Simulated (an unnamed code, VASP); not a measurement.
**One calculation of CaB6, two programs**

The input POSCAR:

```
CaB6
1.0
    4.1207840000      0.0000000000      0.0000000000
    0.0000000000      4.1207840000      0.0000000000
    0.0000000000      0.0000000000      4.1207840000
Ca B
1 6
Direct
    0.5000000000      0.5000000000      0.5000000000
    0.0000000000      0.0000000000      0.2930000000
    0.0000000000      0.0000000000      0.7070000000
    0.2930000000      0.0000000000      0.0000000000
    0.7070000000      0.0000000000      0.0000000000
    0.0000000000      0.2930000000      0.0000000000
    0.0000000000      0.7070000000      0.0000000000
```

The input INCAR.step1:

```
  PREC = Accurate
  ENCUT = 520
  ISMEAR = -1
  SIGMA = 0.1
  LREAL = False
  LASPH = True
  NELM = 80
  NBANDS = 23
  GGA = PE
  ALGO = Normal
  EDIFF = 1E-4
  LWAVE = True
  LCHARG = False
```

INCAR.step2

```
  PREC = Accurate
  ENCUT = 520
  EDIFF = 1E-6
  ISMEAR = -1
  SIGMA = 0.1
  LREAL = False
  LASPH = True
  NELM = 80
  ALGO = Normal
  ISIF = 2
  LWAVE = False
  LCHARG = False
  METAGGA = R2SCAN
  LMIXTAU = True
  NBANDS = 23
  ISTART = 1
```

Contents of KPOINTS:

```
Automatic mesh
0
Gamma
  6 6 6
```

Input for the unnamed code:

```yaml
crystal:
  lattice:
    - [4.120784, 0.0, 0.0]
    - [0.0, 4.120784, 0.0]
    - [0.0, 0.0, 4.120784]
  atoms:
    - { symbol: Ca, position: [0.5, 0.5, 0.5] }
    - { symbol: B, position: [0.0, 0.0, 0.293] }
    - { symbol: B, position: [0.0, 0.0, 0.707] }
    - { symbol: B, position: [0.293, 0.0, 0.0] }
    - { symbol: B, position: [0.707, 0.0, 0.0] }
    - { symbol: B, position: [0.0, 0.293, 0.0] }
    - { symbol: B, position: [0.0, 0.707, 0.0] }
  symmetry: { tolerance: 0.0003 }
kpoints:
  mp_grid: { grid: [6, 6, 6], shift: [0, 0, 0] }
  band_path:
    path:
      - [0.0, 0.0, 0.0]
      - [0.0, 0.5, 0.0]
      - [0.5, 0.5, 0.0]
      - [0.0, 0.0, 0.0]
      - [0.5, 0.5, 0.5]
      - [0.0, 0.5, 0.0]
      - [0.5, 0.5, 0.5]
      - [0.5, 0.5, 0.0]
    npoints: 10
magnetization:
  spin_polarized: false
scf:
  occupations: { method: fermi_dirac }
  lower_state_search: "off"
  max_iter: 200
hamiltonian:
  pseudopotentials: { kind: paw }
  xc: r2scan
basis:
  ecutwfc: 500
  fft_grid_basis: typed
output:
  forces: true
  stress: true
  eigenvalues: true
  bader: true
  populations: true
  elf: true
  write_potential: true
  volumetric_format: npy
  dos:
    e_range: [-12, 8]
    de: 0.05
    projected: { site_lists: { B: [B], Ca: [Ca] } }
  write_density: true
checkpoint:
  read: saved_state
```

Alike in both runs: task single point; functional r2SCAN; k mesh 6 × 6 × 6; no spin polarisation.

|  | VASP | unnamed code |
| --- | --- | --- |
| version | VASP 6.6.1 | unnamed code |
| potentials or method | VASP PAW PBE potentials, release 64 (Ca_sv, B) | PAW plane waves |
| plane-wave cutoff (eV) | 520 | 500 |
| occupations | fermi-dirac, width 0.1 eV | fermi-dirac |
| valence electrons in the cell | 28 | 28 |

|  | VASP | unnamed code | unnamed code less VASP |
| --- | --- | --- | --- |
| pressure (GPa) | 4.2 | 3.8 | -0.36 |
| rms of the force components (eV/Å) | 0.813 | 0.788 | -0.0250 |

VASP's potentials were made for PBE, not for r2SCAN. Atom by atom the forces differ by 0.025 eV/Å (rms over components).

Time and hardware:

- unnamed code: 31 s of wall time on 1 thread of an Intel Xeon 6975P-C (Granite Rapids), started by `dft run input.yaml --threads 1 --pin off --max-ram 2560MiB --backend cpu --events-out ev --progress --plain --runs-dir out`.

Each time is that of a single run on a shared host, so it is rough. A run may also have computed things that aren't shown. The unnamed code was a development build. These times show the scale of the cost.
